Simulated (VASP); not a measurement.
Wanted: the native input for a VASP 6.6.1 run.

* Task: single point
* Functional: PBEsol
* Potentials or basis: VASP PAW PBE potentials, release 64 (Be, S, Se)
* Cutoff: 520 eV
* k mesh: 6 × 6 × 2
* Occupations: fermi-dirac, width 0.05 eV
* Spin: no spin polarisation
* Dipole correction: no
* Further INCAR settings: ALGO = Normal; EDIFF = 1e-06; NBANDS = 26

The structure of Be4SeS3 lies in POSCAR:

```
Be4SeS3
1.0
    2.4189980000      2.4189980000      0.0000000000
   -2.4189980000      2.4189980000      0.0000000000
    0.0000000000      0.0000000000      9.9304650000
Be S Se
4 3 1
Direct
    0.0000000000      0.0000000000      0.0000000000
    0.0000000000      0.0000000000      0.4871870000
    0.5000000000      0.5000000000      0.2435940000
    0.5000000000      0.5000000000      0.7307810000
    0.5000000000      0.0000000000      0.1217970000
    0.5000000000      0.0000000000      0.6089840000
    0.0000000000      0.5000000000      0.3653910000
    0.0000000000      0.5000000000      0.8653910000
```

The input as run:

INCAR

```
SYSTEM = Be4SeS3
  PREC = Accurate
  ENCUT = 520
  EDIFF = 1E-6
  ISMEAR = -1
  SIGMA = 0.05
  LREAL = .False.
  LASPH = .True.
  NELM = 120
  ALGO = Normal
  ISIF = 2
  LWAVE = .False.
  LCHARG = .True.
  GGA = PS
  LELF = .True.
  LVHAR = .True.
  NBANDS = 26
  GGA_COMPAT = .False.
```

KPOINTS

```
regular mesh
0
Gamma
  6 6 2
  0 0 0
```

Potentials or basis: VASP PAW PBE potentials, release 64 (Be, S, Se).

Command:

```bash
$ cat potpaw_PBE.64/Be/POTCAR potpaw_PBE.64/S/POTCAR potpaw_PBE.64/Se/POTCAR > POTCAR
$ mpirun -np 1 vasp_std > vasp.out
```

It gave:

```yaml
Pressure: 2.1 GPa
Largest_force: 0.111 eV/Å
Band_gap_on_the_k_mesh: 2.38 eV (least direct gap 2.68 eV)
```

Caveat: the PAW data sets were made with another functional, which shifts forces and pressure a little.

Wall time 57 s on 1 thread of Intel Xeon 8481C, with other jobs on the host, peak memory 0.26 GiB.
